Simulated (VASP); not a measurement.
# AlAs (F-43m) in VASP: notebook

Runs on AlAs. Level: r2SCAN. Tasks: single point.

Everything below comes from runs of VASP 6.6.1. Logs are shortened: lines on timing, memory, paths and dates and some standing lists are left out, and cuts for length are marked.

## Step 1: The cell of the first run

It takes space group F-43m (No. 216, cubic). The conventional cell has a = 5.545 Å, b = 5.545 Å, c = 5.545 Å, α = 90.00°, β = 90.00°, γ = 90.00°. Within 3.2 Å of As (site symmetry -43m) lie 4 Al at 2.40 Å. Al (site symmetry -43m) has 4 As at 2.40 Å within 3.2 Å.

## Step 2: Single point, r2SCAN

Input file POSCAR:

```
AlAs
1.0
    0.0000000000      2.7726205221      2.7726205221
    2.7726205221      0.0000000000      2.7726205221
    2.7726205221      2.7726205221      0.0000000000
As Al
1 1
Direct
    0.7500000000      0.7500000000      0.7500000000
    0.0000000000      0.0000000000      0.0000000000
```

Input file INCAR.step1:

```
SYSTEM = AlAs
ALGO     = Normal         ! electronic algorithm
EDIFF    = 1E-5           ! SCF threshold, eV
ENCUT    = 550            ! plane-wave cutoff, eV
GGA      = PE             ! functional
GGA_COMPAT= .FALSE.      
ISMEAR   = -1             ! smearing method
LASPH    = .TRUE.         ! aspherical terms in the spheres
LCHARG   = .FALSE.        ! write CHGCAR
LREAL    = .FALSE.        ! projectors in reciprocal space
LWAVE    = .TRUE.         ! write WAVECAR
NBANDS   = 11             ! bands
NELM     = 120            ! most SCF steps
PREC     = Accurate       ! precision mode
SIGMA    = 0.05           ! smearing width, eV
```

Input file INCAR.step2:

```
SYSTEM = AlAs
ALGO     = Normal         ! electronic algorithm
EDIFF    = 1E-6           ! SCF threshold, eV
ENCUT    = 550            ! plane-wave cutoff, eV
GGA_COMPAT= .FALSE.      
ISIF     = 2              ! what is computed and relaxed
ISMEAR   = -1             ! smearing method
ISTART   = 1            
LASPH    = .TRUE.         ! aspherical terms in the spheres
LCHARG   = .FALSE.        ! write CHGCAR
LMIXTAU  = .TRUE.       
LREAL    = .FALSE.        ! projectors in reciprocal space
LWAVE    = .FALSE.        ! write WAVECAR
METAGGA  = R2SCAN         ! meta-GGA
NBANDS   = 11             ! bands
NELM     = 120            ! most SCF steps
PREC     = Accurate       ! precision mode
SIGMA    = 0.05           ! smearing width, eV
```

Input file KPOINTS:

```
k-points
0
G
  8 8 8
  0 0 0
```

Potentials or basis: VASP PAW PBE potentials, release 64 (As, Al).

The run is started by

```bash
> cat potpaw_PBE.64/As/POTCAR potpaw_PBE.64/Al/POTCAR > POTCAR
> cp INCAR.step1 INCAR
> mpirun -np 1 vasp_std > vasp.out
> cp INCAR.step2 INCAR
> mpirun -np 1 vasp_std > vasp.out
```

OUTCAR:

```text
SYSTEM = AlAs
   EDIFF = 1E-6
   ENCUT = 550
   ISIF = 2
   ISMEAR = -1
   ISTART = 1
   LASPH = .TRUE.
   LREAL = .FALSE.
   METAGGA = R2SCAN
   NELM = 120
   PREC = Accurate

 ion  position               nearest neighbor table
   1  0.750  0.750  0.750-   2 2.40   2 2.40   2 2.40   2 2.40
   2  0.000  0.000  0.000-   1 2.40   1 2.40   1 2.40   1 2.40

  LATTYP: Found a face centered cubic cell.
 ALAT       =     5.5452410442

  Lattice vectors:

 A1 = (   0.0000000000,   2.7726205221,   2.7726205221)
 A2 = (   2.7726205221,   0.0000000000,   2.7726205221)
 A3 = (   2.7726205221,   2.7726205221,   0.0000000000)

Analysis of symmetry for initial positions (statically):
=====================================================================
 Subroutine PRICEL returns:
 Original cell was already a primitive cell.

 Routine SETGRP: Setting up the symmetry group for a
 face centered cubic supercell.

 Subroutine GETGRP returns: Found 24 space group operations
 (whereof 24 operations were pure point group operations)
 out of a pool of 48 trial point group operations.

The static configuration has the point symmetry T_d .

Analysis of symmetry for dynamics (positions and initial velocities):
=====================================================================
 Subroutine PRICEL returns:
 Original cell was already a primitive cell.

 Routine SETGRP: Setting up the symmetry group for a
 face centered cubic supercell.

 Subroutine GETGRP returns: Found 24 space group operations
 (whereof 24 operations were pure point group operations)
 out of a pool of 48 trial point group operations.

The dynamic configuration has the point symmetry T_d .

 Subroutine INISYM returns: Found 24 space group operations
 (whereof 24 operations are pure point group operations),
 and found     1 'primitive' translations

----------------------------------------------------------------------------------------

                                     Primitive cell

  volume of cell :      42.6286

  direct lattice vectors                    reciprocal lattice vectors
     0.000000000  2.772620522  2.772620522    -0.180334812  0.180334812  0.180334812
     2.772620522  0.000000000  2.772620522     0.180334812 -0.180334812  0.180334812
     2.772620522  2.772620522  0.000000000     0.180334812  0.180334812 -0.180334812

  length of vectors
     3.921077546  3.921077546  3.921077546     0.312349056  0.312349056  0.312349056

  position of ions in fractional coordinates (direct lattice)
     0.750000000  0.750000000  0.750000000
     0.000000000  0.000000000  0.000000000

  ion indices of the primitive-cell ions
   primitive index   ion index
                 1           1
                 2           2

----------------------------------------------------------------------------------------

 KPOINTS: k-points

Automatic generation of k-mesh.
 Grid dimensions read from file:
 generate k-points for:    8    8    8

 Generating k-lattice:

  Cartesian coordinates                     Fractional coordinates (reciprocal lattice)
    -0.022541851  0.022541851  0.022541851     0.125000000  0.000000000  0.000000000
     0.022541851 -0.022541851  0.022541851     0.000000000  0.125000000  0.000000000
     0.022541851  0.022541851 -0.022541851     0.000000000  0.000000000  0.125000000

  Length of vectors
     0.039043632  0.039043632  0.039043632

  Shift w.r.t. Gamma in fractional coordinates (k-lattice)
     0.000000000  0.000000000  0.000000000

 Subroutine IBZKPT returns following result:
 ===========================================

 Found     29 irreducible k-points:

 Following reciprocal coordinates:
            Coordinates               Weight
  0.000000  0.000000  0.000000      1.000000
  0.125000  0.000000  0.000000      8.000000
  0.250000  0.000000  0.000000      8.000000
  0.375000  0.000000  0.000000      8.000000
  0.500000  0.000000  0.000000      4.000000
  0.125000  0.125000  0.000000      6.000000
[... 16 lines left out ...]
  0.500000  0.250000  0.125000     48.000000
 -0.375000  0.250000  0.125000     24.000000
 [... further k-points ...]
   k-points           NKPTS =     29   k-points in BZ     NKDIM =     29   number of bands    NBANDS=     11
   number of dos      NEDOS =    301   number of ions     NIONS =      2
   total plane-waves  NPLWV =  27000
   dimension x,y,z NGX =    30 NGY =   30 NGZ =   30
   dimension x,y,z NGXF=    60 NGYF=   60 NGZF=   60
   ions per type =               1   1
   NGX,Y,Z   is equivalent  to a cutoff of  12.72, 12.72, 12.72 a.u.
   NGXF,Y,Z  is equivalent  to a cutoff of  25.44, 25.44, 25.44 a.u.
 SYSTEM =  AlAs
   PREC   = accura    normal or accurate (medium, high low for compatibility)
   ISTART =      1    job   : 0-new  1-cont  2-samecut
   ICHARG =      0    charge: 1-file 2-atom 10-const
   ISPIN  =      1    spin polarized calculation?
   LNONCOLLINEAR =      F non collinear calculations
   LSORBIT =      F    spin-orbit coupling
   LASPH  =      T    aspherical Exc in radial PAW
   ENCUT  =  550.0 eV  40.42 Ry    6.36 a.u.   7.50  7.50  7.50*2*pi/ulx,y,z
   NELM   =    120;   NELMIN=  2; NELMDL=  0     # of ELM steps
   EDIFF  = 0.1E-05   stopping-criterion for ELM
   LREAL  =      F    real-space projection
   EDIFFG = 0.1E-04   stopping-criterion for IOM
   NSW    =      0    number of steps for IOM
   IBRION =     -1    ionic relax: 0-MD 1-quasi-New 2-CG
   NFREE  =      0    steps in history (QN), initial steepest desc. (CG)
   ISIF   =      2    stress and relaxation
   ISYM   =      2    0-nonsym 1-usesym 2-fastsym
   POTIM  = 0.5000    time-step for ionic-motion
   TEBEG  =    0.0;   TEEND  =   0.0 temperature during run
   PSTRESS=    0.0 pullay stress
   NELECT =       8.0000    total number of electrons
   NUPDOWN=      -1.0000    fix difference up-down
   EMIN   =  10.00;   EMAX   =-10.00  energy-range for DOS
   EFERMI =   0.00;   METHOD = LEGACY
   ISMEAR =    -1;   SIGMA  =   0.05  broadening in eV -4-tet -1-fermi 0-gaus
   EFERMI_NEDOS =   21; number of points for ismear=-14 and -15
   IALGO  =     38    algorithm
   IMIX   =      4    mixing-type and parameters
     AMIX     =   0.40;   BMIX     =  1.00
     AMIX_MAG =   1.60;   BMIX_MAG =  1.00
  volume/ion in A,a.u.               =      21.31       143.84
  Fermi-wavevector in a.u.,A,eV,Ry     =   0.937284  1.771209 11.952728  0.878501
  Thomas-Fermi vector in A             =   2.064379
   LORBIT       =      0    0 simple, 1 ext, 2 COOP (PROOUT), +10 PAW based schemes
   METAGGA = R2SCAN    functional components
   LHFCALC =     F    Hartree Fock is set to
   AEXX    =    0.0000 exact exchange contribution
   IVDW    =     0    specifies the selected vdW correction
   LEPSILON=     F    determine dielectric tensor
   LRPA    =     F    only Hartree local field effects (RPA)
 non-spin polarized calculation
  energy-cutoff  :      550.00
  volume of cell :       42.63
 maximum number of plane-waves:      1283
 NGX is ok and might be reduce to    30
   NGX = 15   NGY = 15   NGZ = 15

 number of electron       8.0000000 magnetization

 Free energy of the ion-electron system (eV)
  ---------------------------------------------------
  ext. energy  EPLUGINS =         0.00000000
  ---------------------------------------------------
  free energy    TOTEN  =       -22.63864902 eV

  energy without entropy =      -22.63864902  energy(sigma->0) =      -22.63864902

 E-fermi :   5.0549     XC(G=0):  -9.6967

 val. band max:        4.2067198896   @ k =   0.0000   0.0000   0.0000
 cond. band min:       5.8951883628   @ k =   0.5000   0.5000   0.0000
 fundamental gap:      1.6884684732
 Fermi energy:         5.0549111794

 k-point     1 :       0.0000    0.0000    0.0000
  band No.  band energies     occupation
      1      -8.4821      2.00000
      2       4.2067      2.00000
      3       4.2067      2.00000
      4       4.2067      2.00000
      5       7.4584      0.00000
      6       9.0354      0.00000
      7       9.0354      0.00000
      8       9.0354      0.00000
      9      13.8502      0.00000
     10      13.8502      0.00000
     11      14.3455      0.00000

 k-point     2 :       0.1250    0.0000    0.0000
  band No.  band energies     occupation
      1      -8.3091      2.00000
      2       2.8008      2.00000
      3       4.0327      2.00000
      4       4.0327      2.00000
      5       7.9885      0.00000
      6       9.3460      0.00000
      7       9.3460      0.00000
      8       9.6473      0.00000
      9      13.2278      0.00000
     10      13.2278      0.00000
     11      15.0353      0.00000

 k-point     3 :       0.2500    0.0000    0.0000
  band No.  band energies     occupation
      1      -7.8260      2.00000
      2       0.6718      2.00000
      3       3.6880      2.00000
      4       3.6880      2.00000
      5       7.6340      0.00000
      6       9.6884      0.00000
      7       9.6884      0.00000
      8      11.6976      0.00000
      9      13.1662      0.00000
     10      13.1662      0.00000
     11      14.6157      0.00000

 k-point     4 :       0.3750    0.0000    0.0000
  band No.  band energies     occupation
      1      -7.1917      2.00000
      2      -1.0572      2.00000
      3       3.4118      2.00000
      4       3.4118      2.00000
      5       7.2555      0.00000
      6       9.5047      0.00000
      7       9.5047      0.00000
      8      12.7950      0.00000
      9      14.6588      0.00000
     10      14.6588      0.00000
     11      15.2589      0.00000
[... 239 lines left out ...]
 k-point    22 :       0.3750    0.2500    0.1250
  band No.  band energies     occupation
      1      -7.4196      2.00000
      2       0.3082      2.00000
      3       2.0823      2.00000
      4       3.1542      2.00000
      5       8.3025      0.00000
      6       9.3289      0.00000
      7      10.0496      0.00000
      8      11.5316      0.00000
      9      13.2716      0.00000
     10      15.7277      0.00000
     11      17.6033      0.00000

 k-point    23 :       0.5000    0.2500    0.1250
  band No.  band energies     occupation
      1      -6.8445      2.00000
      2      -0.8451      2.00000
      3       1.4652      2.00000
      4       2.7280      2.00000
      5       8.4329      0.00000
      6       9.3124      0.00000
      7      10.7155      0.00000
      8      11.8525      0.00000
      9      14.5685      0.00000
     10      15.8970      0.00000
     11      17.5725      0.00000

 k-point    24 :      -0.3750    0.2500    0.1250
  band No.  band energies     occupation
      1      -6.5411      2.00000
      2      -1.4043      2.00000
      3       1.3161      2.00000
      4       2.5208      2.00000
      5       8.4431      0.00000
      6       9.0224      0.00000
      7      11.6987      0.00000
      8      12.6894      0.00000
      9      13.5344      0.00000
     10      16.2629      0.00000
     11      17.8129      0.00000

 [... further k-points ...]
[... 5 lines left out ...]
  --------------------------------------------------------------------------------------
  -------------------------------------------------------------------------------------
  Total        1.6600950      1.6600950      1.6600950      0.0000000      0.0000000      0.0000000
  in kB       62.3939144     62.3939144     62.3939144      0.0000000      0.0000000      0.0000000
  external PRESSURE =      62.3939144 kB  Pullay stress =       0.0000000 kB

 VOLUME and BASIS-vectors are now :
 -----------------------------------------------------------------------------
  energy-cutoff  :      550.00
  volume of cell :       42.63
      direct lattice vectors                 reciprocal lattice vectors
     0.000000000  2.772620522  2.772620522    -0.180334812  0.180334812  0.180334812
     2.772620522  0.000000000  2.772620522     0.180334812 -0.180334812  0.180334812
     2.772620522  2.772620522  0.000000000     0.180334812  0.180334812 -0.180334812

 POSITION                                       TOTAL-FORCE (eV/Angst)
 -----------------------------------------------------------------------------------
      4.15893      4.15893      4.15893        -0.000000     -0.000000      0.000000
      0.00000      0.00000      0.00000         0.000000      0.000000     -0.000000
 -----------------------------------------------------------------------------------
    total drift:                               -0.000000     -0.000000     -0.000000

  FREE ENERGIE OF THE ION-ELECTRON SYSTEM (eV)
  ---------------------------------------------------
  free  energy   TOTEN  =       -22.6386490172 eV

  energy  without entropy=      -22.6386490160  energy(sigma->0) =      -22.63864902
```

Wall time 33 s (1 thread of Intel Xeon 6975P-C (Granite Rapids), shared host); peak memory 0.17 GiB.

What came out:

- Free energy: -22.6386 eV
- Pressure: 6.2 GPa
- Band gap on the k mesh: 1.69 eV, indirect (least direct gap 3.25 eV)

Levels at points of the mesh, in eV from the valence-band top:
| k point | band 1 | band 2 | band 3 | band 4 | band 5 | band 6 | band 7 | band 8 |
| --- | --- | --- | --- | --- | --- | --- | --- | --- |
| (0.00, 0.00, 0.00) | -12.69 | 0.00 | 0.00 | 0.00 | 3.25 | 4.83 | 4.83 | 4.83 |
| (0.50, 0.00, 0.00) | -11.05 | -5.99 | -0.90 | -0.90 | 2.91 | 5.15 | 5.15 | 8.54 |
| (0.50, 0.50, 0.00) | -10.41 | -5.77 | -2.39 | -2.39 | 1.69 | 2.70 | 11.70 | 11.70 |

Caveat: the PAW data sets were made with another functional, which shifts forces and pressure a little. r2SCAN opens gaps a little over a GGA but as a rule still falls short of measured ones.

(Part 1 of 3 ends here.)
